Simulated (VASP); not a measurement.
# Sn2H3Br (P-4m2) in VASP: relaxation of cell and atoms with PBE

Aim: the relaxation of cell and atoms of Sn2H3Br with PBE.

Program: VASP 6.6.1. These are calculated values, not measurements. Logs are shortened: lines on timing, memory, paths and dates and some standing lists are left out, and cuts for length are marked.

### 1 The cell of the first run

It takes space group P-4m2 (No. 115, tetragonal). Conventional cell: a = 4.200 Å, b = 4.200 Å, c = 6.100 Å, α = 90.00°, β = 90.00°, γ = 90.00°. Sn (site symmetry 2mm) has 6 H at 2.60 Å and 2 Br at 2.60 Å within 3.4 Å. H (site symmetry -4m2) has 4 Sn at 2.60 Å and 4 H at 2.97 Å and 2 Br at 3.05 Å within 3.4 Å. H (site symmetry -4m2) has 4 Sn at 2.60 Å and 6 H at 2.97 to 3.05 Å within 3.4 Å. H (site symmetry -4m2) has 4 Sn at 2.60 Å and 4 Br at 2.97 Å and 2 H at 3.05 Å within 3.4 Å. Within 3.4 Å of Br (site symmetry -4m2) lie 4 Sn at 2.60 Å and 6 H at 2.97 to 3.05 Å.

### 2 Relaxation of cell and atoms, PBE

INCAR reads:

```
PREC     = Accurate       # precision mode
ENCUT    = 500            # plane-wave cutoff, eV
EDIFF    = 1E-7           # SCF threshold, eV
ISMEAR   = 0              # smearing method
SIGMA    = 0.15           # smearing width, eV
LREAL    = False          # projectors in reciprocal space
LASPH    = True           # aspherical terms in the spheres
NELM     = 120            # most SCF steps
ALGO     = Normal         # electronic algorithm
ISIF     = 3              # what is computed and relaxed
LWAVE    = False          # write WAVECAR
LCHARG   = False          # write CHGCAR
GGA      = PE             # functional
IBRION   = 2              # ionic algorithm
NSW      = 36             # ionic steps
EDIFFG   = -0.08          # ionic threshold
GGA_COMPAT= False        
NELMIN   = 4
```

KPOINTS reads:

```
regular mesh
0
Gamma
  3 3 2
```

POSCAR reads:

```
Sn2H3Br
1.0
    4.2000000000      0.0000000000      0.0000000000
    0.0000000000      4.2000000000      0.0000000000
    0.0000000000      0.0000000000      6.1000000000
Sn H Br
2 3 1
Direct
    0.0000000000      0.5000000000      0.2500000000
    0.5000000000      0.0000000000      0.7500000000
    0.5000000000      0.5000000000      0.5000000000
    0.0000000000      0.0000000000      0.5000000000
    0.0000000000      0.0000000000      0.0000000000
    0.5000000000      0.5000000000      0.0000000000
```

Potentials or basis: VASP PAW PBE potentials, release 64 (Sn_d, H, Br).

The run is started by

```sh
$ cat potpaw_PBE.64/Sn_d/POTCAR potpaw_PBE.64/H/POTCAR potpaw_PBE.64/Br/POTCAR > POTCAR
$ mpirun -np 1 vasp_std > vasp.out
```

OUTCAR:

```text
PREC = Accurate
   ENCUT = 500
   EDIFF = 1E-7
   ISMEAR = 0
   LREAL = False
   LASPH = True
   NELM = 120
   ISIF = 3
   GGA = PE
   IBRION = 2
   NSW = 36
   EDIFFG = -0.08
   NELMIN = 4

 ion  position               nearest neighbor table
   1  0.000  0.500  0.250-   6 2.60   6 2.60
   2  0.500  0.000  0.750-   6 2.60   6 2.60
   3  0.500  0.500  0.500-
   4  0.000  0.000  0.500-
   5  0.000  0.000  0.000-
   6  0.500  0.500  0.000-   1 2.60   2 2.60   2 2.60   1 2.60

  LATTYP: Found a simple tetragonal cell.
 ALAT       =     4.2000000000
 C/A-ratio  =     1.4523809524

  Lattice vectors:

 A1 = (   4.2000000000,   0.0000000000,   0.0000000000)
 A2 = (   0.0000000000,   4.2000000000,   0.0000000000)
 A3 = (   0.0000000000,   0.0000000000,   6.1000000000)

Analysis of symmetry for initial positions (statically):
=====================================================================
 Subroutine PRICEL returns:
 Original cell was already a primitive cell.

 Routine SETGRP: Setting up the symmetry group for a
 simple tetragonal supercell.

 Subroutine GETGRP returns: Found  8 space group operations
 (whereof  8 operations were pure point group operations)
 out of a pool of 16 trial point group operations.

The static configuration has the point symmetry D_2d.

Analysis of symmetry for dynamics (positions and initial velocities):
=====================================================================
 Subroutine PRICEL returns:
 Original cell was already a primitive cell.

 Routine SETGRP: Setting up the symmetry group for a
 simple tetragonal supercell.

 Subroutine GETGRP returns: Found  8 space group operations
 (whereof  8 operations were pure point group operations)
 out of a pool of 16 trial point group operations.

The dynamic configuration has the point symmetry D_2d.

 Subroutine INISYM returns: Found  8 space group operations
 (whereof  8 operations are pure point group operations),
 and found     1 'primitive' translations

----------------------------------------------------------------------------------------

                                     Primitive cell

  volume of cell :     107.6040

  direct lattice vectors                    reciprocal lattice vectors
     4.200000000  0.000000000  0.000000000     0.238095238  0.000000000  0.000000000
     0.000000000  4.200000000  0.000000000     0.000000000  0.238095238  0.000000000
     0.000000000  0.000000000  6.100000000     0.000000000  0.000000000  0.163934426

  length of vectors
     4.200000000  4.200000000  6.100000000     0.238095238  0.238095238  0.163934426

  position of ions in fractional coordinates (direct lattice)
     0.000000000  0.500000000  0.250000000
     0.500000000  0.000000000  0.750000000
     0.500000000  0.500000000  0.500000000
     0.000000000  0.000000000  0.500000000
     0.000000000  0.000000000  0.000000000
     0.500000000  0.500000000  0.000000000

  ion indices of the primitive-cell ions
   primitive index   ion index
                 1           1
                 2           2
                 3           3
                 4           4
                 5           5
                 6           6

----------------------------------------------------------------------------------------

 KPOINTS: regular mesh

Automatic generation of k-mesh.
 Grid dimensions read from file:
 generate k-points for:    3    3    2

 Generating k-lattice:

  Cartesian coordinates                     Fractional coordinates (reciprocal lattice)
     0.079365079  0.000000000  0.000000000     0.333333333  0.000000000  0.000000000
     0.000000000  0.079365079  0.000000000     0.000000000  0.333333333  0.000000000
     0.000000000  0.000000000  0.081967213     0.000000000  0.000000000  0.500000000

  Length of vectors
     0.079365079  0.079365079  0.081967213

  Shift w.r.t. Gamma in fractional coordinates (k-lattice)
     0.000000000  0.000000000  0.000000000

 Subroutine IBZKPT returns following result:
 ===========================================

 Found      6 irreducible k-points:

 Following reciprocal coordinates:
            Coordinates               Weight
  0.000000  0.000000  0.000000      1.000000
  0.333333  0.000000  0.000000      4.000000
  0.333333  0.333333  0.000000      4.000000
  0.000000  0.000000  0.500000      1.000000
  0.333333  0.000000  0.500000      4.000000
  0.333333  0.333333  0.500000      4.000000
   k-points           NKPTS =      6   k-points in BZ     NKDIM =      6   number of bands    NBANDS=     23
   number of dos      NEDOS =    301   number of ions     NIONS =      6
   total plane-waves  NPLWV =  49152
   dimension x,y,z NGX =    32 NGY =   32 NGZ =   48
   dimension x,y,z NGXF=    64 NGYF=   64 NGZF=   96
   ions per type =               2   3   1
   NGX,Y,Z   is equivalent  to a cutoff of  12.67, 12.67, 13.08 a.u.
   NGXF,Y,Z  is equivalent  to a cutoff of  25.33, 25.33, 26.16 a.u.
 SYSTEM =  unknown system
   PREC   = accura    normal or accurate (medium, high low for compatibility)
   ISTART =      0    job   : 0-new  1-cont  2-samecut
   ICHARG =      2    charge: 1-file 2-atom 10-const
   ISPIN  =      1    spin polarized calculation?
   LNONCOLLINEAR =      F non collinear calculations
   LSORBIT =      F    spin-orbit coupling
   LASPH  =      T    aspherical Exc in radial PAW
   ENCUT  =  500.0 eV  36.75 Ry    6.06 a.u.   7.66  7.66 11.12*2*pi/ulx,y,z
   NELM   =    120;   NELMIN=  4; NELMDL= -5     # of ELM steps
   EDIFF  = 0.1E-06   stopping-criterion for ELM
   LREAL  =      F    real-space projection
   EDIFFG = -.8E-01   stopping-criterion for IOM
   NSW    =     36    number of steps for IOM
   IBRION =      2    ionic relax: 0-MD 1-quasi-New 2-CG
   NFREE  =      1    steps in history (QN), initial steepest desc. (CG)
   ISIF   =      3    stress and relaxation
   ISYM   =      2    0-nonsym 1-usesym 2-fastsym
   POTIM  = 0.5000    time-step for ionic-motion
   TEBEG  =    0.0;   TEEND  =   0.0 temperature during run
   PSTRESS=    0.0 pullay stress
   NELECT =      38.0000    total number of electrons
   NUPDOWN=      -1.0000    fix difference up-down
   EMIN   =  10.00;   EMAX   =-10.00  energy-range for DOS
   EFERMI =   0.00;   METHOD = LEGACY
   ISMEAR =     0;   SIGMA  =   0.15  broadening in eV -4-tet -1-fermi 0-gaus
   EFERMI_NEDOS =   21; number of points for ismear=-14 and -15
   IALGO  =     38    algorithm
   IMIX   =      4    mixing-type and parameters
     AMIX     =   0.40;   BMIX     =  1.00
     AMIX_MAG =   1.60;   BMIX_MAG =  1.00
  volume/ion in A,a.u.               =      17.93       121.02
  Fermi-wavevector in a.u.,A,eV,Ry     =   1.157159  2.186714 18.218447  1.339018
  Thomas-Fermi vector in A             =   2.293773
   LORBIT       =      0    0 simple, 1 ext, 2 COOP (PROOUT), +10 PAW based schemes
   GGA     = PE    functional components
   LHFCALC =     F    Hartree Fock is set to
   AEXX    =    0.0000 exact exchange contribution
   IVDW    =     0    specifies the selected vdW correction
   LEPSILON=     F    determine dielectric tensor
   LRPA    =     F    only Hartree local field effects (RPA)
 conjugate gradient relaxation of ions
 non-spin polarized calculation
 Gauss-broadening in eV      SIGMA  =   0.15
  energy-cutoff  :      500.00
  volume of cell :      107.60
 maximum number of plane-waves:      2767
 NGX is ok and might be reduce to    30

--------------------------------------- Ionic step        1  -------------------------------------------

 number of electron      37.9999994 magnetization

 Free energy of the ion-electron system (eV)
  ---------------------------------------------------
  ext. energy  EPLUGINS =         0.00000000
  ---------------------------------------------------
  free energy    TOTEN  =       -15.62924920 eV

  energy without entropy =      -15.61426905  energy(sigma->0) =      -15.62175913

------------------------ aborting loop because EDIFF is reached ----------------------------------------

  FORCE on cell =-STRESS in cart. coord.  units (eV):
  Direction    XX          YY          ZZ          XY          YZ          ZX
  --------------------------------------------------------------------------------------
  -------------------------------------------------------------------------------------
  Total        5.5370146      5.5370146      5.4011806      0.0000000      0.0000000      0.0000000
  in kB       82.4437690     82.4437690     80.4212587      0.0000000      0.0000000      0.0000000
  external PRESSURE =      81.7695989 kB  Pullay stress =       0.0000000 kB
[... 185 lines left out ...]
  energy  without entropy=      -16.7738635618  energy(sigma->0) =      -16.78293215

--------------------------------------- Ionic step        6  -------------------------------------------

 number of electron      38.0000017 magnetization

 Free energy of the ion-electron system (eV)
  ---------------------------------------------------
  ext. energy  EPLUGINS =         0.00000000
  ---------------------------------------------------
  free energy    TOTEN  =       -16.79225933 eV

  energy without entropy =      -16.77322190  energy(sigma->0) =      -16.78274062

 E-fermi :   3.9203     XC(G=0):  -8.7679

 val. band max:        3.8152372273   @ k =   0.0000   0.0000   0.5000
 cond. band min:       3.9789432812   @ k =   0.3333   0.3333   0.0000
 fundamental gap:      0.1637060539
 Fermi energy:         3.9203220864

 k-point     1 :       0.0000    0.0000    0.0000
  band No.  band energies     occupation
      1     -18.0555      2.00000
      2     -18.0465      2.00000
      3     -18.0465      2.00000
      4     -18.0463      2.00000
      5     -18.0312      2.00000
      6     -18.0182      2.00000
[... 178 lines left out ...]
  FREE ENERGIE OF THE ION-ELECTRON SYSTEM (eV)
  ---------------------------------------------------
  free  energy   TOTEN  =       -16.7922593321 eV

  energy  without entropy=      -16.7732218994  energy(sigma->0) =      -16.78274062

 reached required accuracy - stopping structural energy minimisation
```

Wall time 2.2 min (1 thread of Intel Xeon 8481C, shared host); peak memory 0.22 GiB.

Results:

```
Free energy                           : -16.7923 eV
Relaxed volume                        : 19.25 Å³/atom
Relaxed cell                          : a = 4.293 Å, b = 4.293 Å, c = 6.267 Å, α = 90.00°, β = 90.00°, γ = 90.00°
Space group after relaxing (to 0.1 Å) : P-4m2 (No. 115)
Energy gained by relaxing             : 193.8 meV/atom
Ionic steps                           : 6
Pressure after relaxing               : 0.2 GPa
Largest force after relaxing          : 0.075 eV/Å
Band gap on the k mesh                : zero (bands 19 and 20 overlap by 1.13 eV)
```

Forces on the atoms (eV/Å):
```
Sn   0.000  0.000  0.075
Sn   0.000  0.000 -0.075
H    0.000  0.000  0.000
H    0.000  0.000  0.000
H    0.000  0.000  0.000
Br   0.000  0.000  0.000
```

The path:
```
step  energy change (eV)  largest force (eV/Å)  pressure (GPa)  volume (Å³)
   1              0.0000                3.3268            8.18       107.60
   2             -0.9829                1.0415           -0.61       122.50
   3             -1.0181                0.6553           -1.89       126.24
   4             -1.1022                0.4614           -1.23       122.34
   5             -1.1628                0.0962            0.15       115.90
   6             -1.1630                0.0747            0.23       115.48
```

Final structure:
```cif
data_structure
_symmetry_space_group_name_H-M 'P 1'
_symmetry_Int_Tables_number 1
_cell_length_a 4.2927
_cell_length_b 4.2927
_cell_length_c 6.2666
_cell_angle_alpha 90.000
_cell_angle_beta 90.000
_cell_angle_gamma 90.000
_cell_volume 115.48
loop_
_atom_site_label
_atom_site_type_symbol
_atom_site_fract_x
_atom_site_fract_y
_atom_site_fract_z
_atom_site_occupancy
Sn1 Sn 0.00000 0.50000 0.30028 1
Sn2 Sn 0.50000 0.00000 0.69972 1
H1 H 0.50000 0.50000 0.50000 1
H2 H 0.00000 0.00000 0.50000 1
H3 H 0.00000 0.00000 0.00000 1
Br1 Br 0.50000 0.50000 0.00000 1
```

Caveat: the k points lie up to 0.50 Å⁻¹ apart in the final cell, too coarse for converged energies and pressures of a metal; spin-orbit coupling is left out, which moves the levels of the heavy elements; the relaxation stopped at a loose force limit of 0.08 eV/Å, so its end isn't a converged minimum.

The gap in the log of VASP goes by the Fermi energy; the results here count the filled bands.